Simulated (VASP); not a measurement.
# B10P11 in VASP: single point with PBE

Aim: the single point of B10P11 with PBE.

Everything below comes from runs of VASP 6.6.1. Logs are shortened: lines on timing, memory, paths and dates and some standing lists are left out, and cuts for length are marked.

### 1 The cell of the first run

The cell holds a disordered packing, 21 atoms: a = 6.560 Å, b = 6.399 Å, c = 6.808 Å, α = 82.93°, β = 93.86°, γ = 83.12°.

### 2 Single point, PBE

INCAR reads:

```
SYSTEM = B10P11
ALGO = Normal ; EDIFF = 1E-6
ENCUT = 520 ; GGA = PE
ISIF = 2 ; ISMEAR = 0
LASPH = .True. ; LCHARG = .False.
LREAL = Auto ; LWAVE = .False.
NBANDS = 58 ; NELM = 80
PREC = Accurate ; SIGMA = 0.1
```

KPOINTS reads:

```
k-points
0
Gamma
  5 5 5
  0 0 0
```

POSCAR reads:

```
B10P11
1.0
    6.5435480000      0.3978050000     -0.2404260000
    0.3968750000      6.3736080000      0.4157200000
   -0.2345500000      0.4131410000      6.7912660000
B P
10 11
Direct
    0.4191180606      0.0810485067      0.3134211128
    0.4521401009      0.0200092008      0.5622368028
    0.4422007032      0.3647872731      0.2814327357
    0.3804255374      0.8565579723      0.7614744543
    0.5358818238      0.4486097663      0.5474393156
    0.4158998392      0.6298882730      0.3607971736
    0.5488790585      0.8322332025      0.2555664394
    0.1340214679      0.7387587031      0.3888959825
    0.2412611361      0.1423771108      0.7129781077
    0.3302478419      0.6703633259      0.5995432931
    0.7479628215      0.0205415983      0.5861982850
    0.1476248103      0.4880330691      0.2383561026
    0.5921209442      0.7605118918      0.9909063890
    0.6018142597      0.4018203337      0.0401451008
    0.8149423059      0.9802224634      0.8967962210
    0.3726521270      0.3895053944      0.7724422011
    0.8156408242      0.4768710355      0.6414276355
    0.1484579697      0.9452447135      0.9233209932
    0.8322762046      0.7556860290      0.4292028153
    0.0267258487      0.2580862908      0.4884820063
    0.1487523758      0.0195381974      0.2384206028
```

Potentials or basis: VASP PAW PBE potentials, release 64 (B, P).

Started as:

```sh
$ cat potpaw_PBE.64/B/POTCAR potpaw_PBE.64/P/POTCAR > POTCAR
$ mpirun -np 1 vasp_std > vasp.out
```

OUTCAR:

```text
SYSTEM = B10P11
   EDIFF = 1E-6
   ENCUT = 520
   GGA = PE
   ISIF = 2
   ISMEAR = 0
   LASPH = .True.
   LREAL = Auto
   NELM = 80
   PREC = Accurate

 ion  position               nearest neighbor table
   1  0.419  0.081  0.313-   2 1.68   7 1.81   3 1.83  21 1.91
   2  0.452  0.020  0.562-   1 1.68   4 1.73   9 1.93  11 1.94
   3  0.442  0.365  0.281-   1 1.83   6 1.84  12 1.99  14 2.01   5 2.03
   4  0.380  0.857  0.761-   2 1.73  10 1.76   9 1.92  13 2.00  18 2.01
   5  0.536  0.449  0.547-   6 1.69  10 1.92  17 1.94  16 1.95   3 2.03
   6  0.416  0.630  0.361-   5 1.69   7 1.75  10 1.79   3 1.84   8 1.93  12 2.23
   7  0.549  0.832  0.256-   6 1.75   1 1.81  13 1.94  19 2.11
   8  0.134  0.739  0.389-  10 1.83   6 1.93  21 1.97  12 2.00  19 2.01
   9  0.241  0.142  0.713-   4 1.92   2 1.93  16 1.96  18 1.97  20 2.01
  10  0.330  0.670  0.600-   4 1.76   6 1.79   8 1.83   5 1.92  16 2.00
  11  0.748  0.021  0.586-   2 1.94  15 2.11  19 2.15  20 2.58
  12  0.148  0.488  0.238-   3 1.99   8 2.00   6 2.23  20 2.35
  13  0.592  0.761  0.991-   7 1.94   4 2.00  15 2.22  14 2.27
  14  0.602  0.402  0.040-   3 2.01  13 2.27  16 2.30
  15  0.815  0.980  0.897-  11 2.11  18 2.17  13 2.22
  16  0.373  0.390  0.772-   5 1.95   9 1.96  10 2.00  14 2.30
  17  0.816  0.477  0.641-   5 1.94  19 2.17  20 2.25
  18  0.148  0.945  0.923-   9 1.97   4 2.01  15 2.17  21 2.25
  19  0.832  0.756  0.429-   8 2.01   7 2.11  11 2.15  17 2.17
  20  0.027  0.258  0.488-   9 2.01  17 2.25  12 2.35  21 2.53  11 2.58
  21  0.149  0.020  0.238-   1 1.91   8 1.97  18 2.25  20 2.53

  LATTYP: Found a triclinic cell.
 ALAT       =     8.5978100722
 B/A-ratio  =     0.7443139122
 C/A-ratio  =     1.1359467603
 COS(alpha) =     0.0052943287
 COS(beta)  =     0.5521876529
 COS(gamma) =     0.6528500165

  Lattice vectors:

 A1 = (   6.1466730000,  -5.9758030000,  -0.6561460000)
 A2 = (  -0.3968750000,  -6.3736080000,  -0.4157200000)
 A3 = (   6.7780980000,  -0.0153360000,  -7.0316920000)

Analysis of symmetry for initial positions (statically):
=====================================================================
 Subroutine PRICEL returns:
 Original cell was already a primitive cell.

 Routine SETGRP: Setting up the symmetry group for a
 triclinic supercell.

 Subroutine GETGRP returns: Found  1 space group operations
 (whereof  1 operations were pure point group operations)
 out of a pool of  2 trial point group operations.

[... 156 lines left out ...]
   IBRION =     -1    ionic relax: 0-MD 1-quasi-New 2-CG
   NFREE  =      0    steps in history (QN), initial steepest desc. (CG)
   ISIF   =      2    stress and relaxation
   ISYM   =      2    0-nonsym 1-usesym 2-fastsym
   POTIM  = 0.5000    time-step for ionic-motion
   TEBEG  =    0.0;   TEEND  =   0.0 temperature during run
   PSTRESS=    0.0 pullay stress
   NELECT =      85.0000    total number of electrons
   NUPDOWN=      -1.0000    fix difference up-down
   EMIN   =  10.00;   EMAX   =-10.00  energy-range for DOS
   EFERMI =   0.00;   METHOD = LEGACY
   ISMEAR =     0;   SIGMA  =   0.10  broadening in eV -4-tet -1-fermi 0-gaus
   EFERMI_NEDOS =   21; number of points for ismear=-14 and -15
   IALGO  =     38    algorithm
   IMIX   =      4    mixing-type and parameters
     AMIX     =   0.40;   BMIX     =  1.00
     AMIX_MAG =   1.60;   BMIX_MAG =  1.00
  volume/ion in A,a.u.               =      13.36        90.17
  Fermi-wavevector in a.u.,A,eV,Ry     =   1.099471  2.077699 16.447216  1.208836
  Thomas-Fermi vector in A             =   2.235866
   LORBIT       =      0    0 simple, 1 ext, 2 COOP (PROOUT), +10 PAW based schemes
   GGA     = PE    functional components
   LHFCALC =     F    Hartree Fock is set to
   AEXX    =    0.0000 exact exchange contribution
   IVDW    =     0    specifies the selected vdW correction
   LEPSILON=     F    determine dielectric tensor
   LRPA    =     F    only Hartree local field effects (RPA)
 non-spin polarized calculation
 Gauss-broadening in eV      SIGMA  =   0.10
  energy-cutoff  :      520.00
  volume of cell :      280.60
 maximum number of plane-waves:      7579
 NGX is ok and might be reduce to    50

 number of electron      85.0000002 magnetization

 Free energy of the ion-electron system (eV)
  ---------------------------------------------------
  ext. energy  EPLUGINS =         0.00000000
  ---------------------------------------------------
  free energy    TOTEN  =      -121.65088726 eV

  energy without entropy =     -121.62914524  energy(sigma->0) =     -121.64001625

 E-fermi :   6.2663     XC(G=0): -10.2984

 val. band max:        6.2613995413   @ k =  -0.4000  -0.0000   0.2000
 cond. band min:       6.2773902354   @ k =  -0.2000   0.2000   0.0000
 fundamental gap:      0.0159906941
 Fermi energy:         6.2663248700

 k-point     1 :       0.0000    0.0000    0.0000
  band No.  band energies     occupation
      1      -9.3350      2.00000
      2      -7.6178      2.00000
      3      -7.3318      2.00000
      4      -6.9887      2.00000
      5      -6.4596      2.00000
      6      -5.6976      2.00000
[... 1357 lines left out ...]
     53       9.6425      0.00000
     54       9.8339      0.00000

 [... further k-points ...]

 [bands above 54 left out]

------------------------ aborting loop because EDIFF is reached ----------------------------------------

  FORCE on cell =-STRESS in cart. coord.  units (eV):
  Direction    XX          YY          ZZ          XY          YZ          ZX
  --------------------------------------------------------------------------------------
  -------------------------------------------------------------------------------------
  Total       -1.0703747      1.2004493     -0.6404895      0.2760064      0.0686246     -0.5797706
  in kB       -6.1115900      6.8542860     -3.6570462      1.5759322      0.3918307     -3.3103554
  external PRESSURE =      -0.9714501 kB  Pullay stress =       0.0000000 kB

 VOLUME and BASIS-vectors are now :
 -----------------------------------------------------------------------------
  energy-cutoff  :      520.00
  volume of cell :      280.60
      direct lattice vectors                 reciprocal lattice vectors
     6.543548000  0.397805000 -0.240426000     0.153644576 -0.009952822  0.005911895
     0.396875000  6.373608000  0.415720000    -0.009981826  0.158168644 -0.009966800
    -0.234550000  0.413141000  6.791266000     0.006050388 -0.010034475  0.148067352

 POSITION                                       TOTAL-FORCE (eV/Angst)
 -----------------------------------------------------------------------------------
      2.70117      0.81279      2.06145         0.043507     -0.037110      0.008611
      2.83467      0.53968      3.71791        -0.060949     -0.011879      0.006227
      2.97233      2.61719      1.95662        -0.053853     -0.000976      0.014036
      2.65068      5.92530      5.43600         0.015391     -0.010644     -0.011897
      3.55621      3.29861      3.77546         0.035797     -0.015130     -0.017671
      2.88682      4.32917      2.61213        -0.155759     -0.047787      0.009086
[... 13 lines left out ...]
      0.16274      1.85738      3.41828        -0.001913      0.102502     -0.051140
      0.92520      0.28220      1.59154         0.101039     -0.097851      0.051227
 -----------------------------------------------------------------------------------
    total drift:                                0.000723      0.000807     -0.003907

  FREE ENERGIE OF THE ION-ELECTRON SYSTEM (eV)
  ---------------------------------------------------
  free  energy   TOTEN  =      -121.6508872570 eV

  energy  without entropy=     -121.6291452440  energy(sigma->0) =     -121.64001625
```

OSZICAR:

```text
N       E                     dE             d eps       ncg     rms          rms(c)
DAV:   1     0.291145673036E+03    0.29115E+03   -0.36702E+04  7308   0.128E+03
DAV:   2    -0.103789005038E+03   -0.39493E+03   -0.37763E+03  8952   0.220E+02
DAV:   3    -0.130409056601E+03   -0.26620E+02   -0.26007E+02  9136   0.536E+01
DAV:   4    -0.131115801982E+03   -0.70675E+00   -0.70086E+00  9288   0.931E+00
DAV:   5    -0.131138007116E+03   -0.22205E-01   -0.22173E-01  9392   0.154E+00    0.223E+01
DAV:   6    -0.121670771888E+03    0.94672E+01   -0.29540E+01  9610   0.220E+01    0.139E+01
DAV:   7    -0.121793315883E+03   -0.12254E+00   -0.92460E+00  8784   0.959E+00    0.608E+00
DAV:   8    -0.121657091096E+03    0.13622E+00   -0.59282E-01  8888   0.328E+00    0.239E+00
DAV:   9    -0.121648047812E+03    0.90433E-02   -0.18408E-01  8800   0.154E+00    0.723E-01
DAV:  10    -0.121650083750E+03   -0.20359E-02   -0.11642E-02  9536   0.374E-01    0.374E-01
DAV:  11    -0.121650746406E+03   -0.66266E-03   -0.21162E-03  8800   0.166E-01    0.944E-02
DAV:  12    -0.121650848134E+03   -0.10173E-03   -0.33903E-04  9232   0.707E-02    0.570E-02
DAV:  13    -0.121650877132E+03   -0.28998E-04   -0.60166E-05  8984   0.315E-02    0.320E-02
DAV:  14    -0.121650885707E+03   -0.85753E-05   -0.31840E-05  8568   0.196E-02    0.830E-03
DAV:  15    -0.121650887101E+03   -0.13938E-05   -0.26789E-06  6720   0.625E-03    0.497E-03
DAV:  16    -0.121650887257E+03   -0.15638E-06   -0.66002E-07  5528   0.314E-03
   1 F= -.12165089E+03 E0= -.12164002E+03  d E =-.217420E-01
```

Wall time 73 min (1 thread of Intel Xeon 8259CL, shared host); peak memory 0.7 GiB.

What came out:

| Quantity | Value |
| --- | --- |
| Free energy | -121.6509 eV |
| Pressure | -0.1 GPa |
| Largest force | 0.200 eV/Å |
| Band gap on the k mesh | zero (an odd number of electrons rules out a gap without spin polarisation) |

Forces on the atoms (eV/Å):
```
B    0.044 -0.037  0.009
B   -0.061 -0.012  0.006
B   -0.054 -0.001  0.014
B    0.015 -0.011 -0.012
B    0.036 -0.015 -0.018
B   -0.156 -0.048  0.009
B   -0.044  0.031  0.064
B    0.044  0.050 -0.003
B    0.095  0.000  0.053
B   -0.013 -0.032  0.065
P   -0.143 -0.044  0.001
P    0.181  0.046  0.071
P   -0.076 -0.042 -0.082
P   -0.074  0.098  0.049
P    0.063 -0.021 -0.039
P   -0.034 -0.008 -0.041
P   -0.004  0.081 -0.109
P    0.010  0.001 -0.049
P    0.071 -0.041  0.012
P   -0.002  0.103 -0.051
P    0.101 -0.098  0.051
```

Stress tensor (GPa, compression positive):
```
-0.61  0.16 -0.33
 0.16  0.69  0.04
-0.33  0.04 -0.37
```

Caveat: an odd number of electrons without spin polarisation forces a metal; a magnetic or distorted state may lie lower.
